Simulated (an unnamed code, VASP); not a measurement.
## One calculation of C, two programs

The input INCAR:

```
SYSTEM = C
PREC = Accurate
ENCUT = 600
EDIFF = 1E-6
ISMEAR = -1
SIGMA = 0.1
LREAL = .FALSE.
LASPH = .TRUE.
NELM = 60
ALGO = Normal
ISIF = 3
LWAVE = .FALSE.
LCHARG = .FALSE.
GGA = CA
IBRION = 2
NSW = 80
EDIFFG = -0.01
```

Contents of KPOINTS:

```
Automatic mesh
0
G
  16 16 16
  0 0 0
```

The input POSCAR:

```
C
1.0
    1.9260827495      0.0000000000      0.0000000000
    0.0000000000      1.9260827495      0.0000000000
    0.0000000000      0.0000000000      1.9260827495
C
1
Direct
    0.0000000000      0.0000000000      0.0000000000
```

Input for the unnamed code:

```yaml
crystal:
  lattice:
    - [1.9260827495, 0.0, 0.0]
    - [0.0, 1.9260827495, 0.0]
    - [0.0, 0.0, 1.9260827495]
  atoms:
    - { symbol: C, position: [0.0, 0.0, 0.0] }
hamiltonian:
  xc: lda
  pseudopotentials:
    kind: paw
    paw:
      C: "pseudopotentials/C.paw"
basis:
  ecutwfc: 420
  fft_grid_basis: typed
kpoints:
  mp_grid: { grid: [16, 16, 16], shift: [0, 0, 0] }
magnetization:
  spin_polarized: false
scf:
  occupations: { method: fermi_dirac, width: 0.1 }
relax:
  max_steps: 60
  f_tol: 0.01
  cell: {}
```

Alike in both runs: task relaxation of cell and atoms; functional LDA; k mesh 16 × 16 × 16; occupations fermi-dirac, width 0.1 eV; no spin polarisation.

|  | VASP | unnamed code |
| --- | --- | --- |
| version | VASP 6.6.1 | unnamed code |
| potentials or method | VASP PAW LDA potentials, release 64 (C), cutoff 600 eV | plane waves (420 eV) with PAW, scalar-relativistic |
| valence electrons in the cell | 4 | 4 |

The unnamed code gave:

- relaxed volume (Å³/atom): 5.31
- relaxed cell length with the largest relative difference (Å): 1.744

Q: What did VASP give for the same quantities?

A: Relaxed volume (Å³/atom): 5.31; relaxed cell length with the largest relative difference (Å): 1.745.

LDA's correlation is that of Perdew and Zunger in VASP and of Perdew and Wang (1992) in the unnamed code.

Noted on VASP's run: the volume moved by over 15 %.

How long it took:

- unnamed code: 2.3 s of wall time on 2 threads of an Intel Xeon 6975P-C (Granite Rapids).

Each time is that of a single run on a shared host, so it is rough. The unnamed code's time covers its whole relaxation, of 8 steps. The unnamed code was a development build. These times show the scale of the cost.
